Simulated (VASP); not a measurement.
Wanted: the native input for a VASP 6.6.1 run.

| Item | Value |
| --- | --- |
| Task | single point |
| Functional | r2SCAN |
| Potentials or basis | VASP PAW PBE potentials, release 64 (Ga_d, As) |
| Cutoff | 550 eV |
| k mesh | 6 × 6 × 6 |
| Occupations | fermi-dirac, width 0.1 eV |
| Spin | no spin polarisation |
| Dipole correction | no |
| Further INCAR settings | ALGO = Normal; EDIFF = 1e-06; NBANDS = 16 |

The system is GaAs.

```
Ga As
1.0
     0.00000    2.83292    2.83292
     2.83292    0.00000    2.83292
     2.83292    2.83292    0.00000
Ga As
1 1
Direct
  0.00000 0.00000 0.00000
  0.25000 0.25000 0.25000
```

The input as run:

POSCAR

```
GaAs
1.0
    0.0000000000      2.8329200000      2.8329200000
    2.8329200000      0.0000000000      2.8329200000
    2.8329200000      2.8329200000      0.0000000000
Ga As
1 1
Direct
    0.0000000000      0.0000000000      0.0000000000
    0.2500000000      0.2500000000      0.2500000000
```

INCAR.step1

```
PREC = Accurate ; ENCUT = 550
ISMEAR = -1 ; SIGMA = 0.1
LREAL = F ; LASPH = T
NELM = 120 ; NBANDS = 16
GGA = PE ; ALGO = Normal
EDIFF = 1E-5 ; LWAVE = T
LCHARG = F ; GGA_COMPAT = F
```

INCAR.step2

```
PREC = Accurate ; ENCUT = 550
EDIFF = 1E-6 ; ISMEAR = -1
SIGMA = 0.1 ; LREAL = F
LASPH = T ; NELM = 120
ALGO = Normal ; ISIF = 2
LWAVE = F ; LCHARG = T
METAGGA = R2SCAN ; LMIXTAU = T
LELF = T ; LVHAR = T
NBANDS = 16 ; ISTART = 1
GGA_COMPAT = F
```

KPOINTS

```
regular mesh
0
Gamma
  6 6 6
```

Potentials or basis: VASP PAW PBE potentials, release 64 (Ga_d, As).

The run is started by

```sh
$ cat potpaw_PBE.64/Ga_d/POTCAR potpaw_PBE.64/As/POTCAR > POTCAR
$ cp INCAR.step1 INCAR
$ mpirun -np 1 vasp_std > vasp.out
$ cp INCAR.step2 INCAR
$ mpirun -np 1 vasp_std > vasp.out
```

Results of the run:

| Property | Result |
| --- | --- |
| Pressure | 0.1 GPa |
| Band gap on the k mesh | 0.94 eV |

Caveat: the PAW data sets were made with another functional, which shifts forces and pressure a little.

Run time: 55 s on 1 thread of Intel Xeon 8481C, on a shared host, peak memory 0.19 GiB.
